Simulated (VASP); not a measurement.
**NaSc: single point with PBE**

Crystal: NaSc.

```
CELL_PARAMETERS angstrom
3.80258 0.00000 0.00000
0.00000 3.80258 0.00000
0.00000 0.00000 3.80258
ATOMIC_POSITIONS crystal
Na 0.00000 0.00000 0.00000
Sc 0.50000 0.50000 0.50000
```

```
Program                : VASP 6.6.1
Task                   : single point
Functional             : PBE
Potentials or basis    : VASP PAW PBE potentials, release 64 (Na_pv, Sc_sv)
Cutoff                 : 520 eV
k mesh                 : 6 × 6 × 6
Occupations            : gaussian, width 0.1 eV
Spin                   : no spin polarisation
Dipole correction      : no
Further INCAR settings : ALGO = Normal; EDIFF = 1e-07; NBANDS = 16
```

```json
{
 "Pressure": "0.4 GPa",
 "Band gap on the k mesh": "zero (bands 9 and 10 overlap by 0.36 eV)"
}
```

Levels at points of the mesh, in eV from the Fermi level:
| k point | band 6 | band 7 | band 8 | band 9 | band 10 | band 11 | band 12 | band 13 |
| --- | --- | --- | --- | --- | --- | --- | --- | --- |
| (0.00, 0.00, 0.00) | -23.62 | -23.62 | -4.45 | -0.13 | -0.13 | 1.79 | 1.79 | 1.79 |
| (0.50, 0.00, 0.00) | -23.62 | -23.62 | -2.24 | -1.47 | 0.25 | 1.13 | 1.13 | 1.87 |
| (0.50, 0.50, 0.00) | -23.63 | -23.61 | -0.86 | -0.44 | 0.60 | 0.60 | 1.23 | 1.23 |
| (0.50, 0.50, 0.50) | -23.63 | -23.63 | -0.24 | -0.24 | -0.24 | 2.28 | 2.28 | 2.74 |

Wall time 20 s on 1 thread of Intel Xeon 8259CL (shared host), peak memory 0.16 GiB.
